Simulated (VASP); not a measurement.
Write the native input for VASP 6.6.1 that does the following.

| Quantity | Value |
| --- | --- |
| Task | single point |
| Functional | PBE |
| Potentials or basis | VASP PAW PBE potentials, release 64 (Sn_d, O) |
| Cutoff | 520 eV |
| k mesh | 4 × 4 × 2 |
| Occupations | gaussian, width 0.1 eV |
| Spin | no spin polarisation |
| Dipole correction | no |
| Further INCAR settings | ALGO = Normal; EDIFF = 1e-06; NBANDS = 42 |

The structure of SnO3 lies in POSCAR:

```
SnO3
1.0
    0.0000000000     -3.1659651446      0.0000000000
   -4.2542555182      0.0000000000     -0.0121968483
    0.9495138087      0.0000000000     -7.7664244888
Sn O
2 6
Direct
    0.7500000000      0.7171703442      0.3501719988
    0.2500000000      0.2828296558      0.6498280012
    0.2500000000      0.4946250387      0.1911410299
    0.2500000000      0.8708791608      0.1918495148
    0.2500000000      0.7577544866      0.5364309427
    0.7500000000      0.5053749613      0.8088589701
    0.7500000000      0.1291208392      0.8081504852
    0.7500000000      0.2422455134      0.4635690573
```

One way to write it, as run:

INCAR

```
ALGO = Normal ; EDIFF = 1E-6
ENCUT = 520 ; GGA = PE
ISIF = 2 ; ISMEAR = 0
LASPH = True ; LCHARG = False
LREAL = False ; LWAVE = False
NBANDS = 42 ; NELM = 60
PREC = Accurate ; SIGMA = 0.1
```

KPOINTS

```
k-points
0
Gamma
  4 4 2
```

Potentials or basis: VASP PAW PBE potentials, release 64 (Sn_d, O).

Launch:

```console
$ cat potpaw_PBE.64/Sn_d/POTCAR potpaw_PBE.64/O/POTCAR > POTCAR
$ mpirun -np 1 vasp_std > vasp.out
```

Results of the run:

```
Pressure               : 0.6 GPa
Largest force          : 0.144 eV/Å
Band gap on the k mesh : 0.97 eV (least direct gap 1.15 eV)
```

Caveat: the k points lie up to 0.50 Å⁻¹ apart; spin-orbit coupling is left out, which moves the levels of the heavy elements.

Wall time 30 s on 1 thread of Intel(R) Xeon(R) 6975P-C (Granite Rapids), on a shared host, peak memory 0.23 GiB.
